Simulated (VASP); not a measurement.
A run of VASP 6.6.1 is set up as follows.

Contents of INCAR:

```
SYSTEM = Ti
PREC     = Accurate       ! precision mode
ENCUT    = 550            ! plane-wave cutoff, eV
EDIFF    = 1E-8           ! SCF threshold, eV
ISMEAR   = -1             ! smearing method
SIGMA    = 0.05           ! smearing width, eV
LREAL    = .FALSE.        ! projectors in reciprocal space
LASPH    = .TRUE.         ! aspherical terms in the spheres
NELM     = 300            ! most SCF steps
ALGO     = All            ! electronic algorithm
ISIF     = 2              ! what is computed and relaxed
LWAVE    = .FALSE.        ! write WAVECAR
LCHARG   = .TRUE.         ! write CHGCAR
GGA      = PS             ! functional
IBRION   = 8              ! ionic algorithm
NSW      = 1              ! ionic steps
GGA_COMPAT= .FALSE.      
ISEARCH  = 1            
KPAR     = 4
```

File KPOINTS:

```
Automatic mesh
0
G
  7 7 5
  0 0 0
```

POSCAR

```
Ti
1.0
    2.9500000000      0.0000000000      0.0000000000
   -1.4750000000      2.5547749412      0.0000000000
    0.0000000000      0.0000000000      4.6800000000
Ti
2
Direct
    0.6666666667      0.3333333333      0.7500000000
    0.3333333333      0.6666666667      0.2500000000
```

Potentials or basis: VASP PAW PBE potentials, release 64 (Ti_sv).

Command:

```console
$ cat potpaw_PBE.64/Ti_sv/POTCAR > POTCAR
$ mpirun -np 4 vasp_std > vasp.out
```

(1) Estimate the highest phonon frequency at Γ.

## Answers

(1) 133 cm⁻¹.

Caveat: the cell stands under pressure or tension, which shifts response properties.

Run time: the PBEsol phonon run behind this took 70 s (wall time) on 4 MPI ranks of Intel Xeon Platinum 8375C (Ice Lake). The host was shared, so the time is rough.
